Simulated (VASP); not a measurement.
Write the native input for VASP 6.6.1 that does the following.

```yaml
Task: single point
Functional: PBE
Potentials_or_basis: VASP PAW PBE potentials, release 64 (Ni, O)
Cutoff: 600 eV
k_mesh: 5 × 5 × 5
Occupations: gaussian, width 0.05 eV
Spin: collinear spin, antiferromagnetic start
Starting_moments: "[2.0, -2.0, 0.0, 0.0] μB"
Hubbard_terms: Ni d U = 6.2 eV
Dipole_correction: no
Further_INCAR_settings: ALGO = Normal; EDIFF = 1e-06; NBANDS = 28
```

The structure of NiO lies in POSCAR:

```
NiO
1.0
   -2.1337897282     -2.1337897282      4.2675794564
   -4.2675794564     -2.1337897282      2.1337897282
   -2.1337897282     -4.2675794564      2.1337897282
Ni O
2 2
Direct
    0.0000000000      0.0000000000      0.0000000000
    0.5000000000      0.5000000000      0.5000000000
    1.2500000000     -0.7500000000     -0.7500000000
    1.7500000000     -0.2500000000     -0.2500000000
```

The input as run:

INCAR

```
  ALGO = Normal
  EDIFF = 1E-6
  ENCUT = 600
  GGA = PE
  GGA_COMPAT = False
  ISIF = 2
  ISMEAR = 0
  ISPIN = 2
  LASPH = True
  LCHARG = False
  LDAU = True
  LDAUJ = 0 0
  LDAUL = 2 -1
  LDAUPRINT = 1
  LDAUTYPE = 2
  LDAUU = 6.2 0
  LMAXMIX = 4
  LORBIT = 11
  LREAL = False
  LWAVE = False
  MAGMOM = 2 -2 0 0
  NBANDS = 28
  NELM = 200
  PREC = Accurate
  SIGMA = 0.05
```

KPOINTS

```
k-points
0
Gamma
  5 5 5
```

Potentials or basis: VASP PAW PBE potentials, release 64 (Ni, O).

Command:

```console
$ cat potpaw_PBE.64/Ni/POTCAR potpaw_PBE.64/O/POTCAR > POTCAR
$ mpirun -np 1 vasp_std > vasp.out
```

Results of the run:

| Item | Value |
| --- | --- |
| Pressure | -9.9 GPa |
| Band gap on the k mesh | 2.99 eV |
| Net moment | 0.00 μB per cell |
| Site moments | Ni +1.76, -1.76; O +0.00 μB |
| Valence electrons inside the program's atomic spheres | Ni 8.89; O 4.99 |

Caveat: the k points lie up to 0.49 Å⁻¹ apart; an odd mesh through Γ misses points on the zone boundary, where band edges can lie.

Wall time 3.9 min on 1 thread of Oxide Virtual Turin-like Processor, with other jobs on the host, peak memory 0.29 GiB.
